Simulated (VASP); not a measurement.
# BN (R3m) in VASP: dielectric tensor with PBEsol

Aim: the dielectric tensor of BN with PBEsol.

All numbers are computed with VASP 6.6.1; they aren't measurements. Logs are shortened: lines on timing, memory, paths and dates and some standing lists are left out, and cuts for length are marked.

### Step 1. The cell of the first run

Symmetry: R3m, No. 160, trigonal system. The conventional cell has a = 2.502 Å, b = 2.502 Å, c = 10.119 Å, α = 90.00°, β = 90.00°, γ = 120.00°. Within 1.9 Å of B (site symmetry 3m) lie 3 N at 1.44 Å. N (site symmetry 3m) has 3 B at 1.44 Å within 1.9 Å.

### Step 2. Dielectric tensor, PBEsol

Input file INCAR:

```
SYSTEM = BN
ALGO = Normal
EDIFF = 1E-8
ENCUT = 520
GGA = PS
GGA_COMPAT = .FALSE.
ISIF = 2
ISMEAR = 0
LASPH = .TRUE.
LCHARG = .FALSE.
LEPSILON = .TRUE.
LREAL = .FALSE.
LWAVE = .FALSE.
NELM = 120
PREC = Accurate
SIGMA = 0.01
```

Input file KPOINTS:

```
k-points
0
G
  7 7 7
  0 0 0
```

Input file POSCAR:

```
BN
1.0
    1.2511220000      0.7223356235      3.3729343333
   -1.2511220000      0.7223356235      3.3729343333
    0.0000000000     -1.4446712470      3.3729343333
B N
1 1
Direct
    0.0003290000      0.0003290000      0.0003290000
    0.6672386667      0.6672386667      0.6672386667
```

Potentials or basis: VASP PAW PBE potentials, release 64 (B, N).

Launch:

```
$ cat potpaw_PBE.64/B/POTCAR potpaw_PBE.64/N/POTCAR > POTCAR
$ mpirun -np 1 vasp_std > vasp.out
```

OUTCAR:

```text
SYSTEM = BN
   EDIFF = 1E-8
   ENCUT = 520
   GGA = PS
   ISIF = 2
   ISMEAR = 0
   LASPH = .TRUE.
   LEPSILON = .TRUE.
   LREAL = .FALSE.
   NELM = 120
   PREC = Accurate

 ion  position               nearest neighbor table
   1  0.000  0.000  0.000-   2 1.44   2 1.44   2 1.44
   2  0.667  0.667  0.667-   1 1.44   1 1.44   1 1.44

  LATTYP: Found a trigonal (rhomboedric) cell.
 ALAT       =     3.6692998009
 COS(alpha) =     0.7674786034

  Lattice vectors:

 A1 = (   1.2511220000,   0.7223356235,   3.3729343333)
 A2 = (  -1.2511220000,   0.7223356235,   3.3729343333)
 A3 = (   0.0000000000,  -1.4446712470,   3.3729343333)

Analysis of symmetry for initial positions (statically):
=====================================================================
 Subroutine PRICEL returns:
 Original cell was already a primitive cell.

 Routine SETGRP: Setting up the symmetry group for a
 trigonal (rhombohedral) supercell.

 Subroutine GETGRP returns: Found  6 space group operations
 (whereof  6 operations were pure point group operations)
 out of a pool of 12 trial point group operations.

The static configuration has the point symmetry C_3v.

Analysis of symmetry for dynamics (positions and initial velocities):
=====================================================================
 Subroutine PRICEL returns:
 Original cell was already a primitive cell.

 Routine SETGRP: Setting up the symmetry group for a
 trigonal (rhombohedral) supercell.

 Subroutine GETGRP returns: Found  6 space group operations
 (whereof  6 operations were pure point group operations)
 out of a pool of 12 trial point group operations.

The dynamic configuration has the point symmetry C_3v.

 Subroutine INISYM returns: Found  6 space group operations
 (whereof  6 operations are pure point group operations),
 and found     1 'primitive' translations

----------------------------------------------------------------------------------------

                                     Primitive cell

  volume of cell :      18.2893

  direct lattice vectors                    reciprocal lattice vectors
     1.251122000  0.722335624  3.372934333     0.399641282  0.230733002  0.098825918
    -1.251122000  0.722335624  3.372934333    -0.399641282  0.230733002  0.098825918
     0.000000000 -1.444671247  3.372934333     0.000000000 -0.461466003  0.098825918

  length of vectors
     3.669299801  3.669299801  3.669299801     0.471929480  0.471929480  0.471929480

  position of ions in fractional coordinates (direct lattice)
     0.000329000  0.000329000  0.000329000
     0.667238667  0.667238667  0.667238667

  ion indices of the primitive-cell ions
   primitive index   ion index
                 1           1
                 2           2

----------------------------------------------------------------------------------------

 KPOINTS: k-points

Automatic generation of k-mesh.
 Grid dimensions read from file:
 generate k-points for:    7    7    7

 Generating k-lattice:

  Cartesian coordinates                     Fractional coordinates (reciprocal lattice)
     0.057091612  0.032961857  0.014117988     0.142857143  0.000000000  0.000000000
    -0.057091612  0.032961857  0.014117988     0.000000000  0.142857143  0.000000000
     0.000000000 -0.065923715  0.014117988     0.000000000  0.000000000  0.142857143

  Length of vectors
     0.067418497  0.067418497  0.067418497

  Shift w.r.t. Gamma in fractional coordinates (k-lattice)
     0.000000000  0.000000000  0.000000000

 Subroutine IBZKPT returns following result:
 ===========================================

 Found     44 irreducible k-points:

 Following reciprocal coordinates:
            Coordinates               Weight
  0.000000  0.000000  0.000000      1.000000
  0.142857 -0.000000  0.000000      6.000000
  0.285714 -0.000000  0.000000      6.000000
  0.428571  0.000000 -0.000000      6.000000
  0.142857  0.142857  0.000000      6.000000
  0.285714  0.142857 -0.000000     12.000000
[... 16 lines left out ...]
  0.285714  0.285714  0.142857      6.000000
  0.428571  0.285714  0.142857     12.000000
 [... further k-points ...]
   k-points           NKPTS =     44   k-points in BZ     NKDIM =     44   number of bands    NBANDS=      8
   number of dos      NEDOS =    301   number of ions     NIONS =      2
   total plane-waves  NPLWV =  21952
   dimension x,y,z NGX =    28 NGY =   28 NGZ =   28
   dimension x,y,z NGXF=    56 NGYF=   56 NGZF=   56
   ions per type =               1   1
   NGX,Y,Z   is equivalent  to a cutoff of  12.69, 12.69, 12.69 a.u.
   NGXF,Y,Z  is equivalent  to a cutoff of  25.37, 25.37, 25.37 a.u.
 SYSTEM =  BN
   PREC   = accura    normal or accurate (medium, high low for compatibility)
   ISTART =      0    job   : 0-new  1-cont  2-samecut
   ICHARG =      2    charge: 1-file 2-atom 10-const
   ISPIN  =      1    spin polarized calculation?
   LNONCOLLINEAR =      F non collinear calculations
   LSORBIT =      F    spin-orbit coupling
   LASPH  =      T    aspherical Exc in radial PAW
   ENCUT  =  520.0 eV  38.22 Ry    6.18 a.u.   6.82  6.82  6.82*2*pi/ulx,y,z
   NELM   =    120;   NELMIN=  2; NELMDL= -5     # of ELM steps
   EDIFF  = 0.1E-07   stopping-criterion for ELM
   LREAL  =      F    real-space projection
   EDIFFG = 0.1E-06   stopping-criterion for IOM
   NSW    =      0    number of steps for IOM
   IBRION =     -1    ionic relax: 0-MD 1-quasi-New 2-CG
   NFREE  =      0    steps in history (QN), initial steepest desc. (CG)
   ISIF   =      2    stress and relaxation
   ISYM   =      2    0-nonsym 1-usesym 2-fastsym
   POTIM  = 0.5000    time-step for ionic-motion
   TEBEG  =    0.0;   TEEND  =   0.0 temperature during run
   PSTRESS=    0.0 pullay stress
   NELECT =       8.0000    total number of electrons
   NUPDOWN=      -1.0000    fix difference up-down
   EMIN   =  10.00;   EMAX   =-10.00  energy-range for DOS
   EFERMI =   0.00;   METHOD = LEGACY
   ISMEAR =     0;   SIGMA  =   0.01  broadening in eV -4-tet -1-fermi 0-gaus
   EFERMI_NEDOS =   21; number of points for ismear=-14 and -15
   IALGO  =     38    algorithm
   IMIX   =      4    mixing-type and parameters
     AMIX     =   0.40;   BMIX     =  1.00
     AMIX_MAG =   1.60;   BMIX_MAG =  1.00
  volume/ion in A,a.u.               =       9.14        61.71
  Fermi-wavevector in a.u.,A,eV,Ry     =   1.242717  2.348394 21.012094  1.544345
  Thomas-Fermi vector in A             =   2.377059
   LORBIT       =      0    0 simple, 1 ext, 2 COOP (PROOUT), +10 PAW based schemes
   GGA     = PS    functional components
   LHFCALC =     F    Hartree Fock is set to
   AEXX    =    0.0000 exact exchange contribution
   IVDW    =     0    specifies the selected vdW correction
   LEPSILON=     T    determine dielectric tensor
   LRPA    =     F    only Hartree local field effects (RPA)
 non-spin polarized calculation
 Gauss-broadening in eV      SIGMA  =   0.01
  energy-cutoff  :      520.00
  volume of cell :       18.29
 maximum number of plane-waves:       517
   NGX = 13   NGY = 13   NGZ = 13

--------------------------------------- Ionic step        1  -------------------------------------------

 number of electron       8.0000000 magnetization

 E-fermi :   2.0544     XC(G=0): -10.2083

 val. band max:        1.9924058364   @ k =  -0.2857   0.2857   0.0000
 cond. band min:       6.3823893314   @ k =  -0.4286   0.4286   0.0000
 fundamental gap:      4.3899834950
 Fermi energy:         2.0543741052

 k-point     1 :       0.0000    0.0000    0.0000
  band No.  band energies     occupation
      1     -15.6882      2.00000
      2      -2.1554      2.00000
      3       0.7879      2.00000
      4       0.7879      2.00000
      5       7.0184      0.00000
      6      13.6899      0.00000
      7      13.6899      0.00000
      8      15.1652      0.00000
[... 243 lines left out ...]
 k-point    24 :       0.4286    0.2857    0.1429
  band No.  band energies     occupation
      1     -14.3906      2.00000
      2      -2.6732      2.00000
      3      -1.8868      2.00000
      4      -1.2553      2.00000
      5      10.3290      0.00000
      6      13.2629      0.00000
      7      14.0496      0.00000
      8      16.5963      0.00000

 [... further k-points ...]

  FORCE on cell =-STRESS in cart. coord.  units (eV):
  Direction    XX          YY          ZZ          XY          YZ          ZX
  --------------------------------------------------------------------------------------
  -------------------------------------------------------------------------------------
  Total        0.1557044      0.1557044      0.0368497      0.0000000      0.0000000     -0.0000000
  in kB       13.6399811     13.6399811      3.2280938      0.0000000      0.0000000     -0.0000000
  external PRESSURE =      10.1693520 kB  Pullay stress =       0.0000000 kB

 VOLUME and BASIS-vectors are now :
 -----------------------------------------------------------------------------
  energy-cutoff  :      520.00
  volume of cell :       18.29
      direct lattice vectors                 reciprocal lattice vectors
     1.251122000  0.722335624  3.372934333     0.399641282  0.230733002  0.098825918
    -1.251122000  0.722335624  3.372934333    -0.399641282  0.230733002  0.098825918
     0.000000000 -1.444671247  3.372934333     0.000000000 -0.461466003  0.098825918

 POSITION                                       TOTAL-FORCE (eV/Angst)
 -----------------------------------------------------------------------------------
      0.00000      0.00000      0.00333         0.000000      0.000000      0.002844
      0.00000      0.00000      6.75166         0.000000     -0.000000     -0.002844
 -----------------------------------------------------------------------------------
    total drift:                                0.000000      0.000000      0.000067

  FREE ENERGIE OF THE ION-ELECTRON SYSTEM (eV)
  ---------------------------------------------------
  free  energy   TOTEN  =       -18.2843678635 eV

  energy  without entropy=      -18.2843678635  energy(sigma->0) =      -18.28436786

 HEAD OF MICROSCOPIC STATIC DIELECTRIC TENSOR (INDEPENDENT PARTICLE, excluding Hartree and local field effects)
 ------------------------------------------------------
           4.899316     0.000000     0.000000
           0.000000     4.899316     0.000000
           0.000000     0.000000     2.985013
 ------------------------------------------------------

 Free energy of the ion-electron system (eV)
  ---------------------------------------------------
  ---------------------------------------------------
  free energy    TOTEN  =        -0.20221994 eV

  energy without entropy =       -0.20221994

------------------------ aborting loop because EDIFF is reached ----------------------------------------

--------------------------------------- Ionic step        2  -------------------------------------------

------------------------ aborting loop because EDIFF is reached ----------------------------------------

--------------------------------------- Ionic step        3  -------------------------------------------

 Free energy of the ion-electron system (eV)
  ---------------------------------------------------
  ---------------------------------------------------
  free energy    TOTEN  =        -0.09184682 eV

  energy without entropy =       -0.09184682

------------------------ aborting loop because EDIFF is reached ----------------------------------------

 PIEZOELECTRIC TENSOR FIELD DIRECTION 3  (e Angst)
 -----------------------------------------------------------------------------
    -0.03277  0.00000 -0.00000           ( -0.00006  0.00000  0.00000)
     0.00000 -0.03277  0.00000           (  0.00000 -0.00006  0.00000)
     0.00000  0.00000  0.09089           (  0.00000  0.00000  0.00043)

 PIEZOELECTRIC TENSOR FIELD DIRECTION 3  (C/m^2)
 -----------------------------------------------------------------------------
    -0.02870  0.00000 -0.00000
     0.00000 -0.02870  0.00000
     0.00000  0.00000  0.07962

 MACROSCOPIC STATIC DIELECTRIC TENSOR (including local field effects in DFT)
 ------------------------------------------------------
           4.782474     0.000000    -0.000000
           0.000000     4.782474    -0.000000
           0.000000     0.000000     2.636391
 ------------------------------------------------------

 PIEZOELECTRIC TENSOR (including local field effects)  for field in x, y, z        (e  Angst)
          XX          YY          ZZ          XY          YZ          ZX
  --------------------------------------------------------------------------------
  x     0.00000     0.00000    -0.00000    -1.25078     0.00000    -0.01790
  y    -1.25078     1.25078     0.00000     0.00000    -0.01790     0.00000
  z    -0.03277    -0.03277     0.09089     0.00000     0.00000     0.00000

 PIEZOELECTRIC TENSOR (including local field effects)  for field in x, y, z        (C/m^2)
          XX          YY          ZZ          XY          YZ          ZX
  --------------------------------------------------------------------------------
  x     0.00000     0.00000    -0.00000    -1.09570     0.00000    -0.01568
  y    -1.09570     1.09570     0.00000     0.00000    -0.01568     0.00000
  z    -0.02870    -0.02870     0.07962     0.00000     0.00000     0.00000

 BORN EFFECTIVE CHARGES (including local field effects) (in |e|, cummulative output)
 ---------------------------------------------------------------------------------
 ion    1
    1     2.69660     0.00000     0.00000
    2     0.00000     2.69660     0.00000
    3     0.00000     0.00000     0.67728
 ion    2
    1    -2.69660     0.00000     0.00000
    2     0.00000    -2.69660     0.00000
    3     0.00000     0.00000    -0.67728
```

Run time: 63 s. Hardware: 1 thread of Intel Xeon 6975P-C (Granite Rapids), shared host; peak memory 0.2 GiB.

What came out:

```
Band gap on the k mesh                  : 4.39 eV (least direct gap 5.11 eV)
Electronic dielectric tensor (diagonal) : 4.78, 4.78, 2.64
Born charges (mean of the diagonal)     : B +2.02; N -2.02 e
```

Electronic dielectric tensor:
```
4.78 0.00 0.00
0.00 4.78 0.00
0.00 0.00 2.64
```

Born effective charge tensors (e):
atom 1, B
```
2.70 0.00 0.00
0.00 2.70 0.00
0.00 0.00 0.68
```
atom 2, N
```
-2.70  0.00  0.00
 0.00 -2.70  0.00
 0.00  0.00 -0.68
```

Caveat: the k points lie up to 0.42 Å⁻¹ apart; the PAW data sets were made with another functional, which shifts forces and pressure a little. A k mesh can miss the band edges.
